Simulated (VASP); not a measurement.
# CuO (F-43m) in VASP: elastic constants with r2SCAN

Aim: the elastic constants of CuO with r2SCAN.

Everything below comes from runs of VASP 6.6.1. Logs are shortened: lines on timing, memory, paths and dates and some standing lists are left out, and cuts for length are marked.

## Step 1: The cell of the first run

The structure is cubic, space group F-43m (No. 216). Conventional cell: a = 4.655 Å, b = 4.655 Å, c = 4.655 Å, α = 90.00°, β = 90.00°, γ = 90.00°. Within 2.7 Å of Cu (site symmetry -43m) lie 4 O at 2.02 Å. O (site symmetry -43m) has 4 Cu at 2.02 Å within 2.7 Å.

## Step 2: Elastic constants, r2SCAN

The input, INCAR:

```
PREC = Accurate
ENCUT = 600
EDIFF = 1E-8
ISMEAR = -1
SIGMA = 0.05
LREAL = False
LASPH = True
NELM = 80
ALGO = Normal
ISIF = 3
LWAVE = False
LCHARG = False
METAGGA = R2SCAN
LMIXTAU = True
IBRION = 6
NFREE = 2
POTIM = 0.015
NSW = 1
```

The input, KPOINTS:

```
Automatic mesh
0
Gamma
  8 8 8
```

The input, POSCAR:

```
CuO
1.0
    0.0000000000      2.3272527300      2.3272527300
    2.3272527300      0.0000000000      2.3272527300
    2.3272527300      2.3272527300      0.0000000000
Cu O
1 1
Direct
    0.0000000000      0.0000000000      0.0000000000
    0.2500000000      0.2500000000      0.2500000000
```

Potentials or basis: VASP PAW PBE potentials, release 64 (Cu, O).

Command:

```bash
$ cat potpaw_PBE.64/Cu/POTCAR potpaw_PBE.64/O/POTCAR > POTCAR
$ mpirun -np 1 vasp_std > vasp.out
```

OUTCAR:

```text
PREC = Accurate
   ENCUT = 600
   EDIFF = 1E-8
   ISMEAR = -1
   LREAL = False
   LASPH = True
   NELM = 80
   ISIF = 3
   METAGGA = R2SCAN
   IBRION = 6
   NFREE = 2
   POTIM = 0.015
   NSW = 1

 ion  position               nearest neighbor table
   1  0.000  0.000  0.000-   2 2.02   2 2.02   2 2.02   2 2.02
   2  0.250  0.250  0.250-   1 2.02   1 2.02   1 2.02   1 2.02

  LATTYP: Found a face centered cubic cell.
 ALAT       =     4.6545054600

  Lattice vectors:

 A1 = (   0.0000000000,   2.3272527300,   2.3272527300)
 A2 = (   2.3272527300,   0.0000000000,   2.3272527300)
 A3 = (   2.3272527300,   2.3272527300,   0.0000000000)

Analysis of symmetry for initial positions (statically):
=====================================================================
 Subroutine PRICEL returns:
 Original cell was already a primitive cell.

 Routine SETGRP: Setting up the symmetry group for a
 face centered cubic supercell.

 Subroutine GETGRP returns: Found 24 space group operations
 (whereof 24 operations were pure point group operations)
 out of a pool of 48 trial point group operations.

The static configuration has the point symmetry T_d .

Analysis of symmetry for dynamics (positions and initial velocities):
=====================================================================
 Subroutine PRICEL returns:
 Original cell was already a primitive cell.

 Routine SETGRP: Setting up the symmetry group for a
 face centered cubic supercell.

 Subroutine GETGRP returns: Found 24 space group operations
 (whereof 24 operations were pure point group operations)
 out of a pool of 48 trial point group operations.

The dynamic configuration has the point symmetry T_d .

 Subroutine INISYM returns: Found 24 space group operations
 (whereof 24 operations are pure point group operations),
 and found     1 'primitive' translations

----------------------------------------------------------------------------------------

[... 695 lines left out ...]
      9       2.4797      1.99560
     10      10.5373      0.00000
     11      11.0261      0.00000
     12      14.5182      0.00000

 [... further k-points ...]

------------------------ aborting loop because EDIFF is reached ----------------------------------------

  FORCE on cell =-STRESS in cart. coord.  units (eV):
  Direction    XX          YY          ZZ          XY          YZ          ZX
  --------------------------------------------------------------------------------------
  -------------------------------------------------------------------------------------
  Total       -2.2957560     -2.2957011     -2.2957011      0.0000000      0.0137102     -0.0000000
  in kB     -145.9068437   -145.9033537   -145.9033537      0.0000000      0.8713544     -0.0000000
  external PRESSURE =    -145.9045170 kB  Pullay stress =       0.0000000 kB
[... 17 lines left out ...]
  FREE ENERGIE OF THE ION-ELECTRON SYSTEM (eV)
  ---------------------------------------------------
  free  energy   TOTEN  =       -17.7490827896 eV

  energy  without entropy=      -17.7289853681  energy(sigma->0) =      -17.73903408

 INTERNAL STRAIN TENSORS FROM STRAINED CELLS
 ============================================

 INTERNAL STRAIN TENSOR FOR ION    1 for displacements in x,y,z  (eV/Angst):
          X           Y           Z          XY          YZ          ZX
  --------------------------------------------------------------------------------
  x    -0.00000     0.00000    -0.00000     0.00000     0.87757     0.00000
  y     0.00000    -0.00000    -0.00000    -0.00000    -0.00000     0.87748
  z    -0.00000    -0.00000    -0.00000     0.87717    -0.00000     0.00000

 INTERNAL STRAIN TENSORS FROM DISPLACED ATOMS
 ============================================

 INTERNAL STRAIN TENSOR FOR ION    1 for displacements in x,y,z  (eV/Angst):
          X           Y           Z          XY          YZ          ZX
  --------------------------------------------------------------------------------
  x     0.00000     0.00000     0.00000     0.00000     0.84154    -0.00000
  y    -0.00000     0.00000    -0.00000    -0.00000     0.00000     0.84154
  z     0.00000     0.00000     0.00000     0.84154    -0.00000    -0.00000

 INTERNAL STRAIN TENSOR FOR ION    2 for displacements in x,y,z  (eV/Angst):
          X           Y           Z          XY          YZ          ZX
  --------------------------------------------------------------------------------
  x     0.00000     0.00000     0.00000    -0.00000    -0.92315    -0.00000
  y     0.00000     0.00000     0.00000    -0.00000    -0.00000    -0.92315
  z     0.00000     0.00000     0.00000    -0.92315    -0.00000    -0.00000

 Eigenvectors and eigenvalues of the dynamical matrix
 ----------------------------------------------------

   1 f  =    6.742871 THz    42.366707 2PiTHz  224.917963 cm-1    27.886261 meV
             X         Y         Z           dx          dy          dz
      0.000000  0.000000  0.000000    -0.460386    0.000000    0.000000
      1.163626  1.163626  1.163626     0.887719    0.000000    0.000000
[... 21 lines left out ...]
   6 f/i=    0.090073 THz     0.565947 2PiTHz    3.004523 cm-1     0.372513 meV
             X         Y         Z           dx          dy          dz
      0.000000  0.000000  0.000000     0.000000    0.000000    0.887719
      1.163626  1.163626  1.163626     0.000000    0.000000    0.460386

--------------------------------------------------------------------------------------------------------

 ELASTIC MODULI CONTR FROM IONIC RELAXATION (kBar)
 Direction    XX          YY          ZZ          XY          YZ          ZX
 --------------------------------------------------------------------------------
 XX          -0.0000     -0.0000     -0.0000     -0.0000     -0.0000      0.0000
 YY          -0.0000     -0.0000     -0.0000     -0.0000     -0.0000     -0.0000
 ZZ          -0.0000     -0.0000     -0.0000     -0.0000     -0.0000      0.0000
 XY          -0.0000     -0.0000     -0.0000    -20.3643     -0.0000      0.0000
 YZ          -0.0000     -0.0000     -0.0000     -0.0000    -20.3643      0.0000
 ZX           0.0000     -0.0000      0.0000      0.0000      0.0000    -20.3643
 --------------------------------------------------------------------------------

 TOTAL ELASTIC MODULI (kBar)
 Direction    XX          YY          ZZ          XY          YZ          ZX
 --------------------------------------------------------------------------------
 XX        1218.4212    885.3248    885.3248     -0.0000     -0.0000      0.0000
 YY         885.3248   1218.4212    885.3248      0.0000     -0.0000     -0.0000
 ZZ         885.3248    885.3248   1218.4212     -0.0000     -0.0000      0.0000
 XY          -0.0000      0.0000     -0.0000    457.0184     -0.0000      0.0000
 YZ          -0.0000     -0.0000     -0.0000     -0.0000    457.0184      0.0000
 ZX           0.0000     -0.0000      0.0000      0.0000      0.0000    457.0184
 --------------------------------------------------------------------------------
```

OSZICAR:

```text
N       E                     dE             d eps       ncg     rms          rms(c)
DAV:   1     0.106229328766E+03    0.10623E+03   -0.92455E+03   720   0.220E+03
DAV:   2    -0.127865645758E+02   -0.11902E+03   -0.10824E+03   716   0.352E+02
[... 290 lines left out ...]
DAV:   7    -0.177490819259E+02   -0.69017E-06   -0.42306E-06  2396   0.321E-02    0.254E-03
DAV:   8    -0.177490822017E+02   -0.27579E-06   -0.14618E-06  2452   0.163E-02    0.101E-03
DAV:   9    -0.177490827638E+02   -0.56208E-06   -0.47778E-07  2360   0.932E-03    0.296E-04
DAV:  10    -0.177490827353E+02    0.28486E-07   -0.53345E-08  2520   0.385E-03    0.150E-04
DAV:  11    -0.177490827980E+02   -0.62719E-07   -0.50678E-09  1860   0.130E-03    0.311E-05
DAV:  12    -0.177490827896E+02    0.83944E-08   -0.47455E-10  1304   0.381E-04
  17 F= -.17749083E+02 E0= -.17739034E+02  d E =-.200974E-01
```

stdout:

```text
POSCAR found type information on POSCAR CuO
 POSCAR found :  2 types and       2 ions
 scaLAPACK will be used
 -----------------------------------------------------------------------------
|                                                                             |
|                                                                             |
|     You enforced a specific xc type in the INCAR file but a different       |
|     I HOPE YOU KNOW WHAT YOU ARE DOING!                                     |
[... 32 lines left out ...]
 Finite differences progress:
 bond charge predicted
 Finite differences progress:
 bond charge predicted
 Finite differences progress:
 bond charge predicted
 Finite differences progress:
 bond charge predicted
 Finite differences progress:
 bond charge predicted
 Finite differences progress:
 bond charge predicted
 Finite differences progress:
```

Wall time 24 min (1 thread of Intel Xeon 6975P-C (Granite Rapids), shared host); peak memory 0.26 GiB.

What came out:

* Elastic constants C11, C12, C44: 107, 74, 46 GPa
* Voigt bulk modulus: 85 GPa
* Highest phonon frequency at Γ, LO-TO splitting left out: 225 cm⁻¹

Phonon frequencies in cm⁻¹ (negative: imaginary):
| q point | frequencies |
| --- | --- |
| (0.000, 0.000, 0.000) | -3 -3 -3 225 225 225 |

Elastic tensor in Voigt notation (GPa, in the Cartesian axes of the cell as first typed):
```
107  74  74   0   0   0
 74 107  74   0   0   0
 74  74 107   0   0   0
  0   0   0  46   0   0
  0   0   0   0  46   0
  0   0   0   0   0  46
```

Clamped-ion elastic tensor (GPa):
```
107  74  74   0   0   0
 74 107  74   0   0   0
 74  74 107   0   0   0
  0   0   0  48   0   0
  0   0   0   0  48   0
  0   0   0   0   0  48
```

Pressure term: the cell is under a tension of 14.6 GPa (a pressure of −14.6 GPa), the mean of the first three numbers on OUTCAR's first "in kB" line. That line isn't among those quoted here. By the convention of its IBRION = 6 tables, VASP leaves the pressure out of the nine constants of the upper-left block (C11, C12, …, C33). The slopes of stress against strain, which give the moduli and decide stability, include it. So 14.6 GPa was taken from those nine, and the others, such as C44, are unchanged. That makes C11 107 GPa in place of 122, and the Voigt bulk modulus 85 GPa in place of 100. The table in the OUTCAR excerpt is as VASP printed it.

Caveat: the cell is under stress, which shifts elastic constants; the PAW data sets were made with another functional, which shifts forces and pressure a little.
